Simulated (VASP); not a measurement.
Here is a VASP 6.6.1 calculation.

INCAR

```
PREC = Accurate ; ENCUT = 500
EDIFF = 1E-6 ; ISMEAR = 0
SIGMA = 0.02 ; LREAL = F
LASPH = T ; NELM = 120
ALGO = Normal ; ISIF = 2
LWAVE = F ; LCHARG = F
GGA = PE ; NBANDS = 11
GGA_COMPAT = F
```

Contents of KPOINTS:

```
regular mesh
0
Gamma
  8 8 8
```

File POSCAR:

```
AlP
1.0
    0.0000000000      2.7351727429      2.7351727429
    2.7351727429      0.0000000000      2.7351727429
    2.7351727429      2.7351727429      0.0000000000
Al P
1 1
Direct
    0.0000000000      0.0000000000      0.0000000000
    0.7500000000      0.7500000000      0.7500000000
```

Potentials or basis: VASP PAW PBE potentials, release 64 (Al, P).

Launch:

```bash
$ cat potpaw_PBE.64/Al/POTCAR potpaw_PBE.64/P/POTCAR > POTCAR
$ mpirun -np 1 vasp_std > vasp.out
```

(1) What does it give for the pressure?

(2) What does it give for the band gap on the k mesh?

Results:

(1) 1.7 GPa.

(2) 1.59 eV (least direct gap 3.26 eV).

The PBE single point behind this (2 atoms in its input) took 11 s of wall time on one MPI rank of Intel Xeon Platinum 8488C (Sapphire Rapids). The host was shared with other jobs, which can slow a run.
